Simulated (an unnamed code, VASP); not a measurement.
## I in VASP and in the unnamed code

File INCAR:

```
  PREC = Accurate
  ENCUT = 520
  EDIFF = 1E-6
  ISMEAR = -1
  SIGMA = 0.05
  LREAL = False
  LASPH = True
  NELM = 80
  ALGO = Normal
  ISIF = 2
  LWAVE = False
  LCHARG = True
  GGA = PS
  LELF = True
  LVHAR = True
  NBANDS = 10
```

KPOINTS

```
Automatic mesh
0
Gamma
  6 6 6
```

The input POSCAR:

```
I
1.0
    0.0000000000      2.3656004428      3.9098401324
    2.1922454667      0.0000000000      3.9098401324
    2.1922454667      2.3656004428      0.0000000000
I
1
Direct
    0.0000000000      0.0000000000      0.0000000000
```

input.yaml

```yaml
crystal:
  lattice:
    - [0.0, 2.3656004428, 3.9098401324]
    - [2.1922454667, 0.0, 3.9098401324]
    - [2.1922454667, 2.3656004428, 0.0]
  atoms:
    - { symbol: I, position: [0.0, 0.0, 0.0] }
kpoints:
  mp_grid: { grid: [6, 6, 6] }
scf:
  occupations: { method: fermi_dirac, width: 0.05 }
hamiltonian:
  xc: pbesol
  pseudopotentials: { kind: all_electron, datasets: crystal }
output:
  forces: true
  stress: true
  eigenvalues: true
  elf: true
  volumetric_format: npy
```

Alike in both runs: task single point; functional PBEsol; k mesh 6 × 6 × 6; occupations fermi-dirac, width 0.05 eV; no spin polarisation.

```csv
,VASP,unnamed code
version,VASP 6.6.1,unnamed code
potentials or method,"VASP PAW PBE potentials, release 64 (I), cutoff 520 eV",all-electron PAW datasets made for the crystal
```

```tsv
	VASP	unnamed code	unnamed code less VASP
gap on the k mesh at the Fermi level (eV)	none	none	-
pressure (GPa)	-1.3	-1.2	+0.02
traceless stress, the component that is largest in VASP (GPa)	0.95	0.93	-0.013
```

VASP's potentials were made for PBE, not for PBEsol. A gap of «none» marks a metal or a gap that the smearing closes. The unnamed code ran all-electron here, and VASP with PAW potentials.

Neither program's run includes spin-orbit coupling. Noted on the unnamed code's run: the k mesh is thin for a metal, which can move the energy by tens of meV per atom.

How long it took:

- unnamed code: 0.72 s of wall time on 2 threads of an AMD EPYC 9R45 (Zen 5), started by `dft run input.yaml --threads 2 --pin off --max-ram 8192MiB --backend cpu --events-out ev --progress --plain --runs-dir out`.

Each time is that of a single run on a shared host, so it is rough. A run may also have computed things that aren't shown. The unnamed code was a development build.
